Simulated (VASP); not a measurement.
# Sc2Ga4S (P-4m2) in VASP: further runs, part 2 of 2

VASP 6.6.1.

## 3. Single point, PBE

INCAR

```
SYSTEM = Sc2Ga4S
  ALGO = Normal
  EDIFF = 1E-6
  ENCUT = 520
  GGA = PE
  ISIF = 2
  ISMEAR = 0
  LASPH = .TRUE.
  LCHARG = .FALSE.
  LREAL = .FALSE.
  LWAVE = .FALSE.
  NBANDS = 49
  NELM = 80
  PREC = Accurate
  SIGMA = 0.2
```

KPOINTS

```
k-points
0
G
  4 4 2
  0 0 0
```

POSCAR

```
Sc2Ga4S
1.0
    3.9954528470      0.0000000000      0.0000000000
    0.0000000000      3.9954528470      0.0000000000
    0.0000000000      0.0000000000      8.3749027071
Sc Ga S
2 4 1
Direct
    0.5000000000      0.0000000000      0.7135843331
    0.0000000000      0.5000000000      0.2864156669
    0.5000000000      0.0000000000      0.2238985732
    0.0000000000      0.5000000000      0.7761014268
    0.5000000000      0.5000000000      0.0000000000
    0.0000000000      0.0000000000      0.0000000000
    0.5000000000      0.5000000000      0.5000000000
```

Potentials or basis: VASP PAW PBE potentials, release 64 (Sc_sv, Ga_d, S).

Run with:

```console
cat potpaw_PBE.64/Sc_sv/POTCAR potpaw_PBE.64/Ga_d/POTCAR potpaw_PBE.64/S/POTCAR > POTCAR
mpirun -np 1 vasp_std > vasp.out
```

OUTCAR:

```text
SYSTEM = Sc2Ga4S
   EDIFF = 1E-6
   ENCUT = 520
   GGA = PE
   ISIF = 2
   ISMEAR = 0
   LASPH = .TRUE.
   LREAL = .FALSE.
   NELM = 80
   PREC = Accurate

 ion  position               nearest neighbor table
   1  0.500  0.000  0.714-   7 2.68   7 2.68   4 2.87   4 2.87   4 2.87   4 2.87   5 3.12   6 3.12
                             6 3.12   5 3.12
   2  0.000  0.500  0.286-   7 2.68   7 2.68   3 2.87   3 2.87   3 2.87   3 2.87   5 3.12   5 3.12
                             6 3.12   6 3.12
   3  0.500  0.000  0.224-   5 2.74   6 2.74   5 2.74   6 2.74   2 2.87   2 2.87   2 2.87   2 2.87

   4  0.000  0.500  0.776-   5 2.74   6 2.74   6 2.74   5 2.74   1 2.87   1 2.87   1 2.87   1 2.87

   5  0.500  0.500  0.000-   3 2.74   4 2.74   3 2.74   4 2.74   6 2.83   6 2.83   6 2.83   6 2.83
                             2 3.12   1 3.12   2 3.12   1 3.12
   6  0.000  0.000  0.000-   3 2.74   4 2.74   4 2.74   3 2.74   5 2.83   5 2.83   5 2.83   5 2.83
                             1 3.12   2 3.12   2 3.12   1 3.12
   7  0.500  0.500  0.500-   1 2.68   2 2.68   1 2.68   2 2.68

  LATTYP: Found a simple tetragonal cell.
 ALAT       =     3.9954528470
 C/A-ratio  =     2.0961085083

  Lattice vectors:

 A1 = (   3.9954528470,   0.0000000000,   0.0000000000)
[... 183 lines left out ...]
  band No.  band energies     occupation
      1     -44.2205      2.00000
      2     -44.2200      2.00000
      3     -22.9264      2.00000
      4     -22.9134      2.00000
      5     -22.8378      2.00000
      6     -22.8378      2.00000
[... 613 lines left out ...]
     48       7.8637      0.00000
     49       8.1655      0.00000

------------------------ aborting loop because EDIFF is reached ----------------------------------------

  FORCE on cell =-STRESS in cart. coord.  units (eV):
  Direction    XX          YY          ZZ          XY          YZ          ZX
  --------------------------------------------------------------------------------------
  -------------------------------------------------------------------------------------
  Total        0.0751859      0.0751859     -0.0184129      0.0000000     -0.0000000      0.0000000
  in kB        0.9010211      0.9010211     -0.2206591      0.0000000     -0.0000000      0.0000000
  external PRESSURE =       0.5271277 kB  Pullay stress =       0.0000000 kB

 VOLUME and BASIS-vectors are now :
 -----------------------------------------------------------------------------
  energy-cutoff  :      520.00
  volume of cell :      133.69
      direct lattice vectors                 reciprocal lattice vectors
     3.995452847  0.000000000  0.000000000     0.250284521  0.000000000  0.000000000
     0.000000000  3.995452847  0.000000000     0.000000000  0.250284521  0.000000000
     0.000000000  0.000000000  8.374902707     0.000000000  0.000000000  0.119404372

 POSITION                                       TOTAL-FORCE (eV/Angst)
 -----------------------------------------------------------------------------------
      1.99773      0.00000      5.97620        -0.000000     -0.000000     -0.015771
      0.00000      1.99773      2.39870         0.000000     -0.000000      0.015771
      1.99773      0.00000      1.87513        -0.000000     -0.000000     -0.000255
      0.00000      1.99773      6.49977         0.000000     -0.000000      0.000255
      1.99773      1.99773      0.00000        -0.000000      0.000000      0.000000
      0.00000      0.00000      0.00000         0.000000     -0.000000      0.000000
      1.99773      1.99773      4.18745        -0.000000     -0.000000      0.000000
 -----------------------------------------------------------------------------------
    total drift:                                0.000000      0.000000      0.000000

  FREE ENERGIE OF THE ION-ELECTRON SYSTEM (eV)
  ---------------------------------------------------
  free  energy   TOTEN  =       -32.4351866014 eV

  energy  without entropy=      -32.3544145546  energy(sigma->0) =      -32.39480058
```

OSZICAR:

```text
N       E                     dE             d eps       ncg     rms          rms(c)
DAV:   1     0.106352540380E+04    0.10635E+04   -0.36329E+04  1224   0.266E+03
DAV:   2     0.138021572978E+03   -0.92550E+03   -0.89996E+03  1304   0.755E+02
DAV:   3    -0.223270955968E+02   -0.16035E+03   -0.15444E+03  1400   0.268E+02
DAV:   4    -0.354568562325E+02   -0.13130E+02   -0.12529E+02  1736   0.751E+01
DAV:   5    -0.359181370409E+02   -0.46128E+00   -0.45602E+00  1816   0.145E+01    0.116E+01
DAV:   6    -0.325469254513E+02    0.33712E+01   -0.12748E+01  1671   0.215E+01    0.496E+00
DAV:   7    -0.324656470454E+02    0.81278E-01   -0.10274E+00  1727   0.164E+01    0.285E+00
DAV:   8    -0.324400190349E+02    0.25628E-01   -0.39821E-01  1552   0.626E+00    0.599E-01
DAV:   9    -0.324346576710E+02    0.53614E-02   -0.81159E-02  1566   0.548E+00    0.231E-01
DAV:  10    -0.324347374097E+02   -0.79739E-04   -0.17227E-02  1816   0.171E+00    0.145E-01
DAV:  11    -0.324351094919E+02   -0.37208E-03   -0.41736E-03  1480   0.801E-01    0.100E-01
DAV:  12    -0.324351513082E+02   -0.41816E-04   -0.91093E-04  1624   0.574E-01    0.372E-02
DAV:  13    -0.324351666253E+02   -0.15317E-04   -0.41817E-04  1576   0.342E-01    0.109E-02
DAV:  14    -0.324351857530E+02   -0.19128E-04   -0.20313E-04  1904   0.117E-01    0.543E-03
DAV:  15    -0.324351861655E+02   -0.41251E-06   -0.15635E-05  1576   0.506E-02    0.394E-03
DAV:  16    -0.324351866014E+02   -0.43590E-06   -0.59737E-06  1200   0.235E-02
   1 F= -.32435187E+02 E0= -.32394801E+02  d E =-.807720E-01
```

stdout:

```text
POSCAR found type information on POSCAR ScGaS
 POSCAR found :  3 types and       7 ions
 scaLAPACK will be used
 LDA part: xc-table for (Slater+PW92), standard interpolation
 POSCAR, INCAR and KPOINTS ok, starting setup
 FFT: planning ... GRIDC
 FFT: planning ... GRID_SOFT
 FFT: planning ... GRID
 WAVECAR not read
 entering main loop
```

Run time: 3.5 min. Hardware: 1 thread of Oxide Virtual Turin-like, shared host; peak memory 0.22 GiB.

Results:

```
Free energy            : -32.4352 eV
Pressure               : 0.1 GPa
Largest force          : 0.016 eV/Å
Band gap on the k mesh : zero (bands 40 and 41 overlap by 0.83 eV)
```

Forces in eV/Å, atoms in the order of the input:
```
Sc   0.000  0.000 -0.016
Sc   0.000  0.000  0.016
Ga   0.000  0.000  0.000
Ga   0.000  0.000  0.000
Ga   0.000  0.000  0.000
Ga   0.000  0.000  0.000
S    0.000  0.000  0.000
```

Stress tensor (GPa, compression positive):
```
 0.09  0.00  0.00
 0.00  0.09  0.00
 0.00  0.00 -0.02
```

Caveat: the k points lie up to 0.39 Å⁻¹ apart, too coarse for converged energies and pressures of a metal.
